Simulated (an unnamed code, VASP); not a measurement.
**TaN: VASP beside the unnamed code**

File POSCAR:

```
TaN
1.0
    2.9217699809      0.0000000000      0.0000000000
   -1.4608849905      2.5303270275      0.0000000000
    0.0000000000      0.0000000000      5.9165150000
Ta N
2 2
Direct
    0.0000000000      0.0000000000      0.5000000000
    0.0000000000      0.0000000000      0.0000000000
    0.3333333333      0.6666666667      0.2500000000
    0.6666666667      0.3333333333      0.7500000000
```

INCAR.step1

```
  PREC = Accurate
  ENCUT = 520
  EDIFF = 1E-5
  ISMEAR = -1
  SIGMA = 0.05
  LREAL = False
  LASPH = True
  NELM = 100
  ALGO = Normal
  ISIF = 2
  LWAVE = True
  LCHARG = False
  NBANDS = 24
  GGA = PE
```

Contents of INCAR.step2:

```
  PREC = Accurate
  ENCUT = 520
  EDIFF = 1E-6
  ISMEAR = -1
  SIGMA = 0.05
  LREAL = False
  LASPH = True
  NELM = 100
  ALGO = Normal
  ISIF = 2
  LWAVE = False
  LCHARG = False
  GGA = PE
  LHFCALC = True
  AEXX = 0.25
  HFSCREEN = 0.3
  PRECFOCK = Normal
  NBANDS = 24
  ISTART = 1
```

Contents of KPOINTS:

```
Automatic mesh
0
Gamma
  5 5 3
```

input.yaml

```yaml
crystal:
  lattice:
    - [2.9217699809, 0.0, 0.0]
    - [-1.4608849905, 2.5303270275, 0.0]
    - [0.0, 0.0, 5.916515]
  atoms:
    - { symbol: Ta, position: [0.0, 0.0, 0.5] }
    - { symbol: Ta, position: [0.0, 0.0, 0.0] }
    - { symbol: "N", position: [0.3333333333, 0.6666666667, 0.25] }
    - { symbol: "N", position: [0.6666666667, 0.3333333333, 0.75] }
hamiltonian:
  xc: { exchange: pbe, correlation: pbe, exx: { coeff: 0.25, omega: 0.3 } }
  pseudopotentials: { kind: paw }
kpoints:
  mp_grid: { grid: [5, 5, 3] }
  band_path:
    path:
      - [[0.0, 0.0, 0.0], [0.5, 0.0, 0.0], [0.3333333333, 0.3333333333, 0.0], [0.0, 0.0, 0.0], [0.0, 0.0, 0.5], [0.5, 0.0, 0.5], [0.3333333333, 0.3333333333, 0.5], [0.0, 0.0, 0.5]]
      - [[0.5, 0.0, 0.5], [0.5, 0.0, 0.0]]
      - [[0.3333333333, 0.3333333333, 0.0], [0.3333333333, 0.3333333333, 0.5]]
    npoints: 4
scf:
  occupations: { method: fermi_dirac, width: 0.05 }
  n_extra_bands: 10
output:
  forces: true
  stress: true
  eigenvalues: true
  fatbands: false
  write_density: true
  write_potential: true
  elf: true
  volumetric_format: npy
```

Alike in both runs: functional PBE-based screened hybrid with a share of 0.25 of exact exchange and HFSCREEN = 0.3; k mesh 5 × 5 × 3; occupations fermi-dirac, width 0.05 eV; no spin polarisation.

```csv
,VASP,unnamed code
version,VASP 6.6.1,unnamed code
potentials or method,"VASP PAW PBE potentials, release 64 (Ta_pv, N)",unnamed-code PAW
plane-wave cutoff (eV),520,420
valence electrons in the cell,32,36
task,single point,band structure
```

|  | VASP | unnamed code | unnamed code less VASP |
| --- | --- | --- | --- |
| gap on the k mesh at the Fermi level (eV) | none | none | - |
| pressure (GPa) | -9.4 | -8.9 | +0.52 |
| traceless stress, the component that is largest in VASP (GPa) | -3.57 | -3.60 | -0.027 |

VASP's potentials were made for PBE, not for PBE-based screened hybrid. A gap of «none» marks a metal or a gap that the smearing closes. VASP's potentials hold 32 valence electrons a cell and the unnamed code's 36, so a difference there can come from the potentials and not from the codes.

The k mesh is coarse, so the values compare programs but aren't converged. Spin-orbit coupling is off throughout.

Time and hardware:

- unnamed code: 29 s of wall time on 1 NVIDIA H100 GPU, with 2 threads of an AMD EPYC 7R13 (Zen 3).

Each time is that of a single run on a host shared with other jobs, which can slow it. A time includes anything else that the run computed. The unnamed code was a development build. These times show the scale of the cost.
